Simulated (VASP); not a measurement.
Wanted: the native input for a VASP 6.6.1 run.

| Item | Value |
| --- | --- |
| Task | single point |
| Functional | PBE0 |
| Potentials or basis | VASP PAW PBE potentials, release 64 (F, Li_sv) |
| Cutoff | 800 eV |
| k mesh | 6 × 6 × 6 |
| Occupations | methfessel-paxton, width 0.1 eV |
| Spin | no spin polarisation |
| Dipole correction | no |
| Grid for exact exchange (PRECFOCK) | Normal |
| Second try | not_converged |
| Further INCAR settings | ALGO = All; EDIFF = 1e-06; NBANDS = 12 |
| Share of exact exchange | 0.25 |

The system is LiF.

```
F Li
1.0
     0.00000    2.01400    2.01400
     2.01400    0.00000    2.01400
     2.01400    2.01400    0.00000
F Li
1 1
Direct
  0.50000 0.50000 0.50000
  0.00000 0.00000 0.00000
```

One way to write it, as run:

POSCAR

```
LiF
1.0
    0.0000000000      2.0140000000      2.0140000000
    2.0140000000      0.0000000000      2.0140000000
    2.0140000000      2.0140000000      0.0000000000
F Li
1 1
Direct
    0.5000000000      0.5000000000      0.5000000000
    0.0000000000      0.0000000000      0.0000000000
```

INCAR.step1

```
  PREC = Accurate
  ENCUT = 800
  EDIFF = 1E-5
  ISMEAR = 1
  SIGMA = 0.1
  LREAL = False
  LASPH = True
  NELM = 300
  ALGO = All
  ISIF = 2
  LWAVE = True
  NBANDS = 12
  GGA = PE
  GGA_COMPAT = False
  ISEARCH = 1
  KPAR = 4
```

INCAR.step2

```
  PREC = Accurate
  ENCUT = 800
  EDIFF = 1E-6
  ISMEAR = 1
  SIGMA = 0.1
  LREAL = False
  LASPH = True
  NELM = 300
  ALGO = All
  ISIF = 2
  LWAVE = False
  LCHARG = True
  GGA = PE
  LHFCALC = True
  AEXX = 0.25
  PRECFOCK = Normal
  LVHAR = True
  NBANDS = 12
  ISTART = 1
  GGA_COMPAT = False
  ISEARCH = 1
  KPAR = 4
```

KPOINTS

```
Automatic mesh
0
Gamma
  6 6 6
```

Potentials or basis: VASP PAW PBE potentials, release 64 (F, Li_sv).

Command:

```sh
$ cat potpaw_PBE.64/F/POTCAR potpaw_PBE.64/Li_sv/POTCAR > POTCAR
$ cp INCAR.step1 INCAR
$ mpirun -np 4 vasp_std > vasp.out
$ cp INCAR.step2 INCAR
$ mpirun -np 4 vasp_std > vasp.out
```

Results of the run:

| Quantity | Value |
| --- | --- |
| Pressure | -2.3 GPa |
| Band gap on the k mesh | 11.94 eV |

Caveat: the k points lie up to 0.45 Å⁻¹ apart; the smearing spreads over this small gap; the PAW data sets were made with another functional, which shifts forces and pressure a little.

Wall time 5.3 min on 4 MPI ranks on Intel(R) Xeon(R) Platinum 8488C (Sapphire Rapids), on a shared host, peak memory 0.16 GiB a rank.
